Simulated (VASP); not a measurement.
# NaOs3 (Fm-3m) in VASP: further runs

NaOs3 is run at these levels: PBE; tasks: relaxation of cell and atoms, single point.

Program: VASP 6.6.1. These are calculated values, not measurements. Logs are shortened: lines on timing, memory, paths and dates and some standing lists are left out, and cuts for length are marked.

## (1) The cell of the first run

The structure is cubic, space group Fm-3m (No. 225). Conventional cell: a = 6.520 Å, b = 6.520 Å, c = 6.520 Å, α = 90.00°, β = 90.00°, γ = 90.00°. Na (site symmetry m-3m) has 14 Os at 2.82 to 3.26 Å within 3.7 Å. Within 3.7 Å of Os (site symmetry m-3m) lie 8 Os at 2.82 Å and 6 Na at 3.26 Å. Within 3.7 Å of Os (site symmetry -43m) lie 4 Na at 2.82 Å and 10 Os at 2.82 to 3.26 Å.

## (2) Relaxation of cell and atoms, PBE

INCAR reads:

```
ALGO = Normal
EDIFF = 1E-7
EDIFFG = -0.04
ENCUT = 600
GGA = PE
GGA_COMPAT = False
IBRION = 2
ISIF = 3
ISMEAR = 0
LASPH = True
LCHARG = False
LREAL = False
LWAVE = False
NELM = 120
NELMIN = 4
NSW = 90
PREC = Accurate
SIGMA = 0.1
```

KPOINTS reads:

```
k-points
0
Gamma
  4 4 4
```

POSCAR reads:

```
NaOs3
1.0
    0.0000000000      3.2599755957      3.2599755957
    3.2599755957      0.0000000000      3.2599755957
    3.2599755957      3.2599755957      0.0000000000
Na Os
1 3
Direct
    0.0000000000      0.0000000000      0.0000000000
    0.5000000000      0.5000000000      0.5000000000
    0.2500000000      0.2500000000      0.2500000000
    0.7500000000      0.7500000000      0.7500000000
```

Potentials or basis: VASP PAW PBE potentials, release 64 (Na_pv, Os).

The run is started by

```
$ cat potpaw_PBE.64/Na_pv/POTCAR potpaw_PBE.64/Os/POTCAR > POTCAR
$ mpirun -np 1 vasp_std > vasp.out
```

OUTCAR:

```text
EDIFF = 1E-7
   EDIFFG = -0.04
   ENCUT = 600
   GGA = PE
   IBRION = 2
   ISIF = 3
   ISMEAR = 0
   LASPH = True
   LREAL = False
   NELM = 120
   NELMIN = 4
   NSW = 90
   PREC = Accurate

 ion  position               nearest neighbor table
   1  0.000  0.000  0.000-   4 2.82   4 2.82   4 2.82   3 2.82   4 2.82   3 2.82   3 2.82   3 2.82

   2  0.500  0.500  0.500-   3 2.82   3 2.82   3 2.82   3 2.82   4 2.82   4 2.82   4 2.82   4 2.82

   3  0.250  0.250  0.250-   1 2.82   1 2.82   1 2.82   1 2.82   2 2.82   2 2.82   2 2.82   2 2.82
                             4 3.26   4 3.26   4 3.26   4 3.26   4 3.26   4 3.26
   4  0.750  0.750  0.750-   2 2.82   2 2.82   2 2.82   1 2.82   2 2.82   1 2.82   1 2.82   1 2.82
                             3 3.26   3 3.26   3 3.26   3 3.26   3 3.26   3 3.26

  LATTYP: Found a face centered cubic cell.
 ALAT       =     6.5199511914

  Lattice vectors:

 A1 = (   0.0000000000,   3.2599755957,   3.2599755957)
 A2 = (   3.2599755957,   0.0000000000,   3.2599755957)
 A3 = (   3.2599755957,   3.2599755957,   0.0000000000)

Analysis of symmetry for initial positions (statically):
=====================================================================
 Subroutine PRICEL returns:
 Original cell was already a primitive cell.

 Routine SETGRP: Setting up the symmetry group for a
 face centered cubic supercell.

 Subroutine GETGRP returns: Found 48 space group operations
 (whereof 48 operations were pure point group operations)
 out of a pool of 48 trial point group operations.

The static configuration has the point symmetry O_h .

Analysis of symmetry for dynamics (positions and initial velocities):
=====================================================================
 Subroutine PRICEL returns:
 Original cell was already a primitive cell.

 Routine SETGRP: Setting up the symmetry group for a
 face centered cubic supercell.

 Subroutine GETGRP returns: Found 48 space group operations
 (whereof 48 operations were pure point group operations)
 out of a pool of 48 trial point group operations.

The dynamic configuration has the point symmetry O_h .

 Subroutine INISYM returns: Found 48 space group operations
 (whereof 48 operations are pure point group operations),
 and found     1 'primitive' translations

----------------------------------------------------------------------------------------

                                     Primitive cell

  volume of cell :      69.2904

  direct lattice vectors                    reciprocal lattice vectors
     0.000000000  3.259975596  3.259975596    -0.153375381  0.153375381  0.153375381
     3.259975596  0.000000000  3.259975596     0.153375381 -0.153375381  0.153375381
     3.259975596  3.259975596  0.000000000     0.153375381  0.153375381 -0.153375381

  length of vectors
     4.610301700  4.610301700  4.610301700     0.265653953  0.265653953  0.265653953

  position of ions in fractional coordinates (direct lattice)
     0.000000000  0.000000000  0.000000000
     0.500000000  0.500000000  0.500000000
     0.250000000  0.250000000  0.250000000
     0.750000000  0.750000000  0.750000000

  ion indices of the primitive-cell ions
   primitive index   ion index
                 1           1
                 2           2
                 3           3
                 4           4

----------------------------------------------------------------------------------------

 KPOINTS: k-points

Automatic generation of k-mesh.
 Grid dimensions read from file:
 generate k-points for:    4    4    4

 Generating k-lattice:

  Cartesian coordinates                     Fractional coordinates (reciprocal lattice)
    -0.038343845  0.038343845  0.038343845     0.250000000  0.000000000  0.000000000
     0.038343845 -0.038343845  0.038343845     0.000000000  0.250000000  0.000000000
     0.038343845  0.038343845 -0.038343845     0.000000000  0.000000000  0.250000000

  Length of vectors
     0.066413488  0.066413488  0.066413488

  Shift w.r.t. Gamma in fractional coordinates (k-lattice)
     0.000000000  0.000000000  0.000000000

 Subroutine IBZKPT returns following result:
 ===========================================

 Found      8 irreducible k-points:

 Following reciprocal coordinates:
            Coordinates               Weight
  0.000000  0.000000  0.000000      1.000000
  0.250000  0.000000  0.000000      8.000000
  0.500000  0.000000  0.000000      4.000000
  0.250000  0.250000  0.000000      6.000000
  0.500000  0.250000  0.000000     24.000000
 -0.250000  0.250000  0.000000     12.000000
  0.500000  0.500000  0.000000      3.000000
 -0.250000  0.500000  0.250000      6.000000
   k-points           NKPTS =      8   k-points in BZ     NKDIM =      8   number of bands    NBANDS=     19
   number of dos      NEDOS =    301   number of ions     NIONS =      4
   total plane-waves  NPLWV =  64000
   dimension x,y,z NGX =    40 NGY =   40 NGZ =   40
[... 65 lines left out ...]

------------------------ aborting loop because EDIFF is reached ----------------------------------------

  FORCE on cell =-STRESS in cart. coord.  units (eV):
  Direction    XX          YY          ZZ          XY          YZ          ZX
  --------------------------------------------------------------------------------------
  -------------------------------------------------------------------------------------
  Total      -11.4163207    -11.4163207    -11.4163207     -0.0000000      0.0000000     -0.0000000
  in kB     -263.9755489   -263.9755489   -263.9755489     -0.0000000      0.0000000     -0.0000000
  external PRESSURE =    -263.9755489 kB  Pullay stress =       0.0000000 kB

 VOLUME and BASIS-vectors are now :
 -----------------------------------------------------------------------------
  energy-cutoff  :      600.00
  volume of cell :       69.29
      direct lattice vectors                 reciprocal lattice vectors
     0.000000000  3.259975596  3.259975596    -0.153375381  0.153375381  0.153375381
     3.259975596  0.000000000  3.259975596     0.153375381 -0.153375381  0.153375381
     3.259975596  3.259975596  0.000000000     0.153375381  0.153375381 -0.153375381

 POSITION                                       TOTAL-FORCE (eV/Angst)
 -----------------------------------------------------------------------------------
      0.00000      0.00000      0.00000         0.000000     -0.000000      0.000000
      3.25998      3.25998      3.25998         0.000000     -0.000000      0.000000
      1.62999      1.62999      1.62999         0.000000     -0.000000      0.000000
      4.88996      4.88996      4.88996        -0.000000      0.000000     -0.000000
 -----------------------------------------------------------------------------------
    total drift:                               -0.000000      0.000000      0.000000

  FREE ENERGIE OF THE ION-ELECTRON SYSTEM (eV)
  ---------------------------------------------------
  free  energy   TOTEN  =       -30.3192965145 eV

  energy  without entropy=      -30.2979220619  energy(sigma->0) =      -30.30860929

--------------------------------------- Ionic step        2  -------------------------------------------

 number of electron      30.9999999 magnetization

 E-fermi :  11.2709     XC(G=0): -14.4012

 val. band max:       11.2443557523   @ k =  -0.2500   0.2500   0.0000
 cond. band min:      11.3644379736   @ k =   0.5000   0.5000   0.0000
 fundamental gap:      0.1200822213
 Fermi energy:        11.2709151836

 k-point     1 :       0.0000    0.0000    0.0000
  band No.  band energies     occupation
      1     -13.1476      2.00000
      2     -13.1476      2.00000
      3     -13.1476      2.00000
      4       0.0239      2.00000
      5       3.0041      2.00000
      6       3.0041      2.00000
[... 11 lines left out ...]
     18      13.3354      0.00000
     19      13.3354      0.00000
[... 250 lines left out ...]
 POSITION                                       TOTAL-FORCE (eV/Angst)
 -----------------------------------------------------------------------------------
      3.09185      3.09185     -0.00000         0.000000      0.000000      0.000000
      3.09185      3.09185      3.09185         0.000000      0.000000     -0.000000
      1.54592      1.54592      1.54592        -0.000000     -0.000000     -0.000000
      4.63777      4.63777      4.63777         0.000000      0.000000      0.000000
 -----------------------------------------------------------------------------------
    total drift:                               -0.000000      0.000000      0.000000

  FREE ENERGIE OF THE ION-ELECTRON SYSTEM (eV)
  ---------------------------------------------------
  free  energy   TOTEN  =       -31.3375927826 eV

  energy  without entropy=      -31.3223921604  energy(sigma->0) =      -31.32999247

--------------------------------------- Ionic step        5  -------------------------------------------

 number of electron      30.9999995 magnetization

 Free energy of the ion-electron system (eV)
  ---------------------------------------------------
  ext. energy  EPLUGINS =         0.00000000
  ---------------------------------------------------
  free energy    TOTEN  =       -31.33877276 eV

  energy without entropy =      -31.32368229  energy(sigma->0) =      -31.33122753

 E-fermi :   7.1888     XC(G=0): -12.7935

 val. band max:        7.1809478967   @ k =  -0.2500   0.2500   0.0000
 cond. band min:       7.3698530365   @ k =  -0.2500   0.2500   0.0000
 fundamental gap:      0.1889051398
 Fermi energy:         7.1887688016

 k-point     1 :       0.0000    0.0000    0.0000
  band No.  band energies     occupation
      1     -15.9298      2.00000
      2     -15.9298      2.00000
      3     -15.9298      2.00000
      4      -1.9059      2.00000
      5       1.6855      2.00000
      6       1.6855      2.00000
[... 11 lines left out ...]
     18       8.4308      0.00000
     19       8.4308      0.00000
[... 174 lines left out ...]
 POSITION                                       TOTAL-FORCE (eV/Angst)
 -----------------------------------------------------------------------------------
      0.00000      0.00000      0.00000         0.000000      0.000000      0.000000
      3.08652      3.08652      3.08652         0.000000      0.000000      0.000000
      1.54326      1.54326      1.54326        -0.000000     -0.000000     -0.000000
      4.62978      4.62978      4.62978         0.000000      0.000000      0.000000
 -----------------------------------------------------------------------------------
    total drift:                               -0.000000      0.000000      0.000000

  FREE ENERGIE OF THE ION-ELECTRON SYSTEM (eV)
  ---------------------------------------------------
  free  energy   TOTEN  =       -31.3387727630 eV

  energy  without entropy=      -31.3236822943  energy(sigma->0) =      -31.33122753

 reached required accuracy - stopping structural energy minimisation
```

Wall time 1.8 min (1 thread of Intel Xeon (Emerald Rapids), shared host); peak memory 0.25 GiB.

What came out:

- Free energy: -31.3388 eV
- Relaxed volume: 14.70 Å³/atom
- Relaxed cell: a = 4.365 Å, b = 4.365 Å, c = 4.365 Å, α = 60.00°, β = 60.00°, γ = 60.00°
- Space group after relaxing (to 0.1 Å): Fm-3m (No. 225)
- Pressure after relaxing: 0.0 GPa
- Band gap on the k mesh: zero (an odd number of electrons rules out a gap without spin polarisation)

Final structure:
```yaml
crystal:
  lattice:
    - [0.00000, 3.08652, 3.08652]
    - [3.08652, 0.00000, 3.08652]
    - [3.08652, 3.08652, 0.00000]
  atoms:
    - { symbol: Na, position: [0.00000, 0.00000, 0.00000] }
    - { symbol: Os, position: [0.50000, 0.50000, 0.50000] }
    - { symbol: Os, position: [0.25000, 0.25000, 0.25000] }
    - { symbol: Os, position: [0.75000, 0.75000, 0.75000] }
```

Caveat: the k points lie up to 0.44 Å⁻¹ apart in the final cell, too coarse for converged energies and pressures of a metal; the volume moved by over 15 % at a fixed basis, so the end points are rough; spin-orbit coupling is left out, which moves the levels of the heavy elements.

## (3) Single point, PBE

This run uses another cell than the first one, of 14.70 Å³/atom.

INCAR reads:

```
SYSTEM = NaOs3
PREC = Accurate
ENCUT = 600
EDIFF = 1E-6
ISMEAR = 0
SIGMA = 0.1
LREAL = .False.
LASPH = .True.
NELM = 120
ALGO = Normal
ISIF = 2
LWAVE = .False.
LCHARG = .True.
GGA = PE
LELF = .True.
LVHAR = .True.
NBANDS = 24
GGA_COMPAT = .False.
```

KPOINTS reads:

```
Automatic mesh
0
Gamma
  6 6 6
  0 0 0
```

POSCAR reads:

```
NaOs3
1.0
    0.0000000000      3.0865215106      3.0865215106
    3.0865215106      0.0000000000      3.0865215106
    3.0865215106      3.0865215106      0.0000000000
Na Os
1 3
Direct
    0.0000000000      0.0000000000      0.0000000000
    0.5000000000      0.5000000000      0.5000000000
    0.2500000000      0.2500000000      0.2500000000
    0.7500000000      0.7500000000      0.7500000000
```

Potentials or basis: VASP PAW PBE potentials, release 64 (Na_pv, Os).

The run is started by

```
$ cat potpaw_PBE.64/Na_pv/POTCAR potpaw_PBE.64/Os/POTCAR > POTCAR
$ mpirun -np 1 vasp_std > vasp.out
```

Run time: 36 s. Hardware: 1 thread of Intel Xeon 8481C, shared host; peak memory 0.21 GiB.

It converged, with:

| Quantity | Value |
| --- | --- |
| Free energy | -31.2793 eV |
| Pressure | 0.1 GPa |
| Band gap on the k mesh | zero (an odd number of electrons rules out a gap without spin polarisation) |

Levels at points of the mesh, in eV from the Fermi level:
| k point | band 11 | band 12 | band 13 | band 14 | band 15 | band 16 | band 17 | band 18 | band 19 | band 20 |
| --- | --- | --- | --- | --- | --- | --- | --- | --- | --- | --- |
| (0.00, 0.00, 0.00) | -3.71 | -3.71 | 0.31 | 0.31 | 0.38 | 0.38 | 0.38 | 1.20 | 1.20 | 6.80 |
| (0.50, 0.00, 0.00) | -2.79 | -2.79 | -1.82 | -1.82 | -1.79 | 0.22 | 0.22 | 1.01 | 1.01 | 1.96 |
| (0.50, 0.50, 0.00) | -2.38 | -1.71 | -1.71 | -0.17 | -0.05 | 0.88 | 0.88 | 1.09 | 1.24 | 1.26 |

Caveat: spin-orbit coupling is left out, which moves the levels of the heavy elements.

## (4) Single point, PBE

INCAR reads:

```
SYSTEM = NaOs3
PREC     = Accurate       ! precision mode
ENCUT    = 600            ! plane-wave cutoff, eV
EDIFF    = 1E-6           ! SCF threshold, eV
ISMEAR   = 0              ! smearing method
SIGMA    = 0.1            ! smearing width, eV
LREAL    = .False.        ! projectors in reciprocal space
LASPH    = .True.         ! aspherical terms in the spheres
NELM     = 120            ! most SCF steps
ALGO     = Normal         ! electronic algorithm
ISIF     = 2              ! what is computed and relaxed
LWAVE    = .False.        ! write WAVECAR
LCHARG   = .True.         ! write CHGCAR
GGA      = PE             ! functional
LELF     = .True.         ! ELF
LVHAR    = .True.       
NBANDS   = 24             ! bands
GGA_COMPAT= .False.
```

KPOINTS is that of step 3.

POSCAR reads:

```
NaOs3
1.0
    0.0000000000      3.2599755957      3.2599755957
    3.2599755957      0.0000000000      3.2599755957
    3.2599755957      3.2599755957      0.0000000000
Na Os
1 3
Direct
    0.0000000000      0.0000000000      0.0000000000
    0.5000000000      0.5000000000      0.5000000000
    0.2500000000      0.2500000000      0.2500000000
    0.7500000000      0.7500000000      0.7500000000
```

The run is started by

```
$ cat potpaw_PBE.64/Na_pv/POTCAR potpaw_PBE.64/Os/POTCAR > POTCAR
$ mpirun -np 1 vasp_std > vasp.out
```

Run time: 85 s. Hardware: 1 thread of Intel Xeon (Emerald Rapids), shared host; peak memory 0.25 GiB.

It converged, with:

| Item | Value |
| --- | --- |
| Free energy | -30.2651 eV |
| Pressure | -26.4 GPa |
| Band gap on the k mesh | zero (an odd number of electrons rules out a gap without spin polarisation) |

Levels at points of the mesh, in eV from the Fermi level:
```tsv
k point	band 12	band 13	band 14	band 15	band 16	band 17	band 18	band 19
(0.00, 0.00, 0.00)	-3.00	0.21	0.21	0.31	0.31	0.31	0.88	0.88
(0.50, 0.00, 0.00)	-2.19	-1.40	-1.38	-1.38	0.14	0.14	0.76	0.76
(0.50, 0.50, 0.00)	-1.35	-1.35	-0.15	-0.07	0.81	0.93	0.93	0.95
```

Caveat: the cell stands under tension; spin-orbit coupling is left out, which moves the levels of the heavy elements.

## (5) Single point, PBE

This run uses another cell than the first one, of 14.72 Å³/atom.

INCAR reads:

```
SYSTEM = NaOs3
PREC = Accurate
ENCUT = 600
EDIFF = 1E-6
ISMEAR = 0
SIGMA = 0.1
LREAL = .False.
LASPH = .True.
NELM = 120
ALGO = Normal
ISIF = 2
LWAVE = .False.
LCHARG = .True.
GGA = PE
LELF = .True.
LVHAR = .True.
NBANDS = 24
GGA_COMPAT = .False.
```

KPOINTS reads:

```
Automatic mesh
0
Gamma
  14 14 14
  0 0 0
```

POSCAR reads:

```
NaOs3
1.0
    0.0000000000      3.0880035107      3.0880035107
    3.0880035107      0.0000000000      3.0880035107
    3.0880035107      3.0880035107      0.0000000000
Na Os
1 3
Direct
    0.0000000000      0.0000000000      0.0000000000
    0.5000000000      0.5000000000      0.5000000000
    0.2500000000      0.2500000000      0.2500000000
    0.7500000000      0.7500000000      0.7500000000
```

The run is started by

```
$ cat potpaw_PBE.64/Na_pv/POTCAR potpaw_PBE.64/Os/POTCAR > POTCAR
$ mpirun -np 1 vasp_std > vasp.out
```

Wall time 3.4 min (1 thread of Intel Xeon 8481C, shared host); peak memory 0.31 GiB.

The run converged. Its results:

```
Free energy            : -31.2488 eV
Pressure               : 0.0 GPa
Band gap on the k mesh : zero (an odd number of electrons rules out a gap without spin polarisation)
```

Levels at points of the mesh, in eV from the Fermi level:
```csv
k point,band 13,band 14,band 15,band 16,band 17,band 18
"(0.00, 0.00, 0.00)",0.28,0.28,0.34,0.34,0.34,1.16
"(0.50, 0.00, 0.00)",-1.85,-1.85,-1.82,0.19,0.19,0.98
"(0.50, 0.50, 0.00)",-1.74,-0.21,-0.08,0.84,0.84,1.05
```

Caveat: spin-orbit coupling is left out, which moves the levels of the heavy elements.

## (6) The runs side by side

| task | cell | k mesh | gap on the mesh (eV) | pressure (GPa) |
| --- | --- | --- | --- | --- |
| relaxation of cell and atoms | relaxed from a = 4.610 Å, angles 60.0°, 4 atoms | 4 × 4 × 4 | none | 0.0 |
| single point | a = 4.365 Å, angles 60.0°, 4 atoms | 6 × 6 × 6 | none | 0.1 |
| single point | a = 4.610 Å, angles 60.0°, 4 atoms | 6 × 6 × 6 | none | -26.4 |
| single point | a = 4.367 Å, angles 60.0°, 4 atoms | 14 × 14 × 14 | none | 0.0 |

Alike in all rows: level PBE; potentials or basis VASP PAW PBE potentials, release 64 (Na_pv, Os); no spin polarisation; cutoff (eV) 600; smearing gaussian 0.1 eV.

Caveats: some runs use coarse meshes; spin-orbit coupling is left out, which moves the levels of the heavy elements; the volume moved by over 15 % at a fixed basis, so the end points are rough (at least some runs); the cell stands under tension (at least some runs).

Total energies depend on the potentials used, so only differences within one code and one set of settings carry meaning.

The gap in the log of VASP goes by the Fermi energy; the results here count the filled bands.